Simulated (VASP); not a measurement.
# TaSiF (P-6m2) in VASP: settings compared, part 2 of 2

VASP 6.6.1.

### Step 3. Single point, PBE

The input, INCAR:

```
ALGO     = Normal         # electronic algorithm
EDIFF    = 1E-6           # SCF threshold, eV
ENCUT    = 600            # plane-wave cutoff, eV
GGA      = PE             # functional
GGA_COMPAT= False        
ISIF     = 2              # what is computed and relaxed
ISMEAR   = 0              # smearing method
LASPH    = True           # aspherical terms in the spheres
LCHARG   = False          # write CHGCAR
LREAL    = False          # projectors in reciprocal space
LWAVE    = False          # write WAVECAR
NBANDS   = 31             # bands
NELM     = 120            # most SCF steps
PREC     = Accurate       # precision mode
SIGMA    = 0.2            # smearing width, eV
```

The input, KPOINTS:

```
k-points
0
Gamma
  8 6 4
```

The input, POSCAR:

```
TaSiF
1.0
    0.0000000000      0.0000000000      2.6442865134
    4.3006546292      0.0000000000      0.0000000000
    0.0000000000      7.4489523237      0.0000000000
Ta Si F
2 2 2
Direct
    0.0000000000      0.5000000000      0.1666666667
    0.0000000000      1.0000000000      0.6666666667
    0.5000000000      1.0000000000      0.3333333333
    0.5000000000      0.5000000000      0.8333333333
    0.5000000000      0.5000000000      0.5000000000
    0.5000000000      0.0000000000      0.0000000000
```

Potentials or basis: VASP PAW PBE potentials, release 64 (Ta_pv, Si, F).

Command:

```console
$ cat potpaw_PBE.64/Ta_pv/POTCAR potpaw_PBE.64/Si/POTCAR potpaw_PBE.64/F/POTCAR > POTCAR
$ mpirun -np 1 vasp_std > vasp.out
```

OUTCAR:

```text
EDIFF = 1E-6
   ENCUT = 600
   GGA = PE
   ISIF = 2
   ISMEAR = 0
   LASPH = True
   LREAL = False
   NELM = 120
   PREC = Accurate

 ion  position               nearest neighbor table
   1  0.000  0.500  0.167-   3 2.81   3 2.81   3 2.81   3 2.81   4 2.81   4 2.81
   2  0.000  0.000  0.667-   4 2.81   4 2.81   4 2.81   4 2.81   3 2.81   3 2.81
   3  0.500  0.000  0.333-   6 2.48   5 2.48   5 2.48   1 2.81   1 2.81   1 2.81   1 2.81   2 2.81
                             2 2.81
   4  0.500  0.500  0.833-   5 2.48   6 2.48   6 2.48   2 2.81   2 2.81   2 2.81   2 2.81   1 2.81
                             1 2.81
   5  0.500  0.500  0.500-   4 2.48   3 2.48   3 2.48
   6  0.500  0.000  0.000-   3 2.48   4 2.48   4 2.48

  LATTYP: Found a simple orthorhombic cell.
 ALAT       =     2.6442865134
 B/A-ratio  =     1.6263951003
 C/A-ratio  =     2.8169989470

  Lattice vectors:

 A1 = (   0.0000000000,   0.0000000000,   2.6442865134)
 A2 = (   4.3006546292,   0.0000000000,   0.0000000000)
 A3 = (   0.0000000000,   7.4489523237,   0.0000000000)

Analysis of symmetry for initial positions (statically):
=====================================================================
 Subroutine PRICEL returns following result:

  LATTYP: Found a hexagonal cell.
 ALAT       =     4.3006546292
 C/A-ratio  =     0.6148567466

  Lattice vectors:

 A1 = (  -4.3006546292,   0.0000000000,   0.0000000000)
 A2 = (   2.1503273146,  -3.7244761619,   0.0000000000)
 A3 = (   0.0000000000,   0.0000000000,   2.6442865134)

   2 primitive cells build up your supercell.

 Routine SETGRP: Setting up the symmetry group for a
 simple orthorhombic supercell.

 Subroutine GETGRP returns: Found  4 space group operations
 (whereof  4 operations were pure point group operations)
 out of a pool of  8 trial point group operations.

The static configuration has the point symmetry C_2v.

Analysis of symmetry for dynamics (positions and initial velocities):
=====================================================================
 Subroutine PRICEL returns following result:

  LATTYP: Found a hexagonal cell.
 ALAT       =     4.3006546292
 C/A-ratio  =     0.6148567466

  Lattice vectors:

 A1 = (  -4.3006546292,   0.0000000000,   0.0000000000)
 A2 = (   2.1503273146,  -3.7244761619,   0.0000000000)
 A3 = (   0.0000000000,   0.0000000000,   2.6442865134)

   2 primitive cells build up your supercell.

 Routine SETGRP: Setting up the symmetry group for a
 simple orthorhombic supercell.

 Subroutine GETGRP returns: Found  4 space group operations
 (whereof  4 operations were pure point group operations)
 out of a pool of  8 trial point group operations.

The dynamic configuration has the point symmetry C_2v.

 Subroutine INISYM returns: Found  4 space group operations
 (whereof  4 operations are pure point group operations),
 and found     2 'primitive' translations

----------------------------------------------------------------------------------------

                                     Primitive cell

  volume of cell :      42.3554

[... 42 lines left out ...]

 Found     60 irreducible k-points:

 Following reciprocal coordinates:
            Coordinates               Weight
  0.000000  0.000000  0.000000      1.000000
  0.125000  0.000000  0.000000      2.000000
  0.250000  0.000000  0.000000      2.000000
  0.375000  0.000000  0.000000      2.000000
  0.500000  0.000000  0.000000      1.000000
  0.000000  0.166667  0.000000      2.000000
[... 16 lines left out ...]
  0.250000  0.000000  0.250000      4.000000
  0.375000  0.000000  0.250000      4.000000
 [... further k-points ...]
   k-points           NKPTS =     60   k-points in BZ     NKDIM =     60   number of bands    NBANDS=     31
   number of dos      NEDOS =    301   number of ions     NIONS =      6
   total plane-waves  NPLWV =  51840
   dimension x,y,z NGX =    24 NGY =   36 NGZ =   60
   dimension x,y,z NGXF=    48 NGYF=   72 NGZF=  120
   ions per type =               2   2   2
   NGX,Y,Z   is equivalent  to a cutoff of  15.09, 13.92, 13.39 a.u.
   NGXF,Y,Z  is equivalent  to a cutoff of  30.18, 27.83, 26.78 a.u.
 SYSTEM =  unknown system
   PREC   = accura    normal or accurate (medium, high low for compatibility)
   ISTART =      0    job   : 0-new  1-cont  2-samecut
   ICHARG =      2    charge: 1-file 2-atom 10-const
   ISPIN  =      1    spin polarized calculation?
   LNONCOLLINEAR =      F non collinear calculations
   LSORBIT =      F    spin-orbit coupling
   LASPH  =      T    aspherical Exc in radial PAW
   ENCUT  =  600.0 eV  44.10 Ry    6.64 a.u.   5.28  8.59 14.88*2*pi/ulx,y,z
   NELM   =    120;   NELMIN=  2; NELMDL= -5     # of ELM steps
   EDIFF  = 0.1E-05   stopping-criterion for ELM
   LREAL  =      F    real-space projection
   EDIFFG = 0.1E-04   stopping-criterion for IOM
   NSW    =      0    number of steps for IOM
   IBRION =     -1    ionic relax: 0-MD 1-quasi-New 2-CG
   NFREE  =      0    steps in history (QN), initial steepest desc. (CG)
   ISIF   =      2    stress and relaxation
   ISYM   =      2    0-nonsym 1-usesym 2-fastsym
   POTIM  = 0.5000    time-step for ionic-motion
   TEBEG  =    0.0;   TEEND  =   0.0 temperature during run
   PSTRESS=    0.0 pullay stress
   NELECT =      44.0000    total number of electrons
   NUPDOWN=      -1.0000    fix difference up-down
   EMIN   =  10.00;   EMAX   =-10.00  energy-range for DOS
   EFERMI =   0.00;   METHOD = LEGACY
   ISMEAR =     0;   SIGMA  =   0.20  broadening in eV -4-tet -1-fermi 0-gaus
   EFERMI_NEDOS =   21; number of points for ismear=-14 and -15
   IALGO  =     38    algorithm
   IMIX   =      4    mixing-type and parameters
     AMIX     =   0.40;   BMIX     =  1.00
     AMIX_MAG =   1.60;   BMIX_MAG =  1.00
  volume/ion in A,a.u.               =      14.12        95.28
  Fermi-wavevector in a.u.,A,eV,Ry     =   1.315971  2.486824 23.562291  1.731780
  Thomas-Fermi vector in A             =   2.446116
   LORBIT       =      0    0 simple, 1 ext, 2 COOP (PROOUT), +10 PAW based schemes
   GGA     = PE    functional components
   LHFCALC =     F    Hartree Fock is set to
   AEXX    =    0.0000 exact exchange contribution
   IVDW    =     0    specifies the selected vdW correction
   LEPSILON=     F    determine dielectric tensor
   LRPA    =     F    only Hartree local field effects (RPA)
 non-spin polarized calculation
 Gauss-broadening in eV      SIGMA  =   0.20
  energy-cutoff  :      600.00
  volume of cell :       84.71
 maximum number of plane-waves:      2860
 NGX is ok and might be reduce to    24
   NGX = 11   NGY = 17   NGZ = 29

 number of electron      43.9999995 magnetization

 Free energy of the ion-electron system (eV)
  ---------------------------------------------------
  ext. energy  EPLUGINS =         0.00000000
  ---------------------------------------------------
  free energy    TOTEN  =       -40.66332763 eV

  energy without entropy =      -40.62290425  energy(sigma->0) =      -40.64311594

 E-fermi :   6.6550     XC(G=0): -11.5467

 val. band max:        6.6517583780   @ k =   0.5000   0.3333   0.0000
 cond. band min:       6.6664985499   @ k =   0.3750   0.0000   0.2500
 fundamental gap:      0.0147401720
 Fermi energy:         6.6550071134

 k-point     1 :       0.0000    0.0000    0.0000
  band No.  band energies     occupation
      1     -28.7100      2.00000
      2     -28.6918      2.00000
      3     -28.6875      2.00000
      4     -28.6871      2.00000
      5     -27.5868      2.00000
      6     -27.5860      2.00000
[... 805 lines left out ...]
     30      11.2886      0.00000
     31      11.3788      0.00000

 [... further k-points ...]

------------------------ aborting loop because EDIFF is reached ----------------------------------------

  FORCE on cell =-STRESS in cart. coord.  units (eV):
  Direction    XX          YY          ZZ          XY          YZ          ZX
  --------------------------------------------------------------------------------------
  -------------------------------------------------------------------------------------
  Total       -0.3504015     -0.3682014      0.4803373      0.0000000      0.0000000      0.0000000
  in kB       -6.6273242     -6.9639832      9.0848686      0.0000000      0.0000000      0.0000000
  external PRESSURE =      -1.5021463 kB  Pullay stress =       0.0000000 kB

 VOLUME and BASIS-vectors are now :
 -----------------------------------------------------------------------------
  energy-cutoff  :      600.00
  volume of cell :       84.71
      direct lattice vectors                 reciprocal lattice vectors
     0.000000000  0.000000000  2.644286513     0.000000000  0.000000000  0.378173846
     4.300654629  0.000000000  0.000000000     0.232522740  0.000000000  0.000000000
     0.000000000  7.448952324  0.000000000     0.000000000  0.134247067  0.000000000

 POSITION                                       TOTAL-FORCE (eV/Angst)
 -----------------------------------------------------------------------------------
      2.15033      1.24149      0.00000         0.000000      0.004478      0.000000
      0.00000      4.96597      0.00000        -0.000000      0.004478      0.000000
      0.00000      2.48298      1.32214        -0.000000     -0.002226      0.000000
      2.15033      6.20746      1.32214        -0.000000     -0.002226      0.000000
      2.15033      3.72448      1.32214         0.000000     -0.002252     -0.000000
      0.00000      0.00000      1.32214        -0.000000     -0.002252     -0.000000
 -----------------------------------------------------------------------------------
    total drift:                                0.000000     -0.000006      0.000000

  FREE ENERGIE OF THE ION-ELECTRON SYSTEM (eV)
  ---------------------------------------------------
  free  energy   TOTEN  =       -40.6633276342 eV

  energy  without entropy=      -40.6229042524  energy(sigma->0) =      -40.64311594
```

Run time: 2.7 min. Hardware: 1 thread of Intel Xeon (Emerald Rapids), shared host; peak memory 0.33 GiB.

What came out:

- Free energy: -40.6633 eV
- Pressure: -0.2 GPa
- Largest force: 0.004 eV/Å
- Band gap on the k mesh: zero (bands 22 and 23 overlap by 0.78 eV)

Forces on the atoms (eV/Å):
```
Ta   0.000  0.004  0.000
Ta   0.000  0.004  0.000
Si   0.000 -0.002  0.000
Si   0.000 -0.002  0.000
F    0.000 -0.002  0.000
F    0.000 -0.002  0.000
```

Levels at points of the mesh, in eV from the Fermi level:
```tsv
k point	band 20	band 21	band 22	band 23	band 24	band 25
(0.00, 0.00, 0.00)	-2.15	-1.96	-1.74	0.50	2.97	3.27
(0.50, 0.00, 0.00)	-2.75	-1.72	-0.30	-0.30	0.13	0.74
(0.00, 0.50, 0.00)	-2.08	-1.40	-1.40	0.73	0.73	2.35
(0.50, 0.50, 0.00)	-2.33	0.33	0.33	0.81	0.81	1.16
(0.00, 0.00, 0.50)	-2.22	-1.97	-1.97	2.28	2.28	3.41
(0.50, 0.00, 0.50)	-2.20	-0.90	-0.90	0.25	0.25	0.54
(0.00, 0.50, 0.50)	-1.96	-1.74	-1.74	0.50	0.50	2.97
(0.50, 0.50, 0.50)	-1.72	0.13	0.13	0.74	0.74	1.07
```

Caveat: spin-orbit coupling is left out, which moves the levels of the heavy elements.

The gap in the log of VASP goes by the Fermi energy; the results here count the filled bands.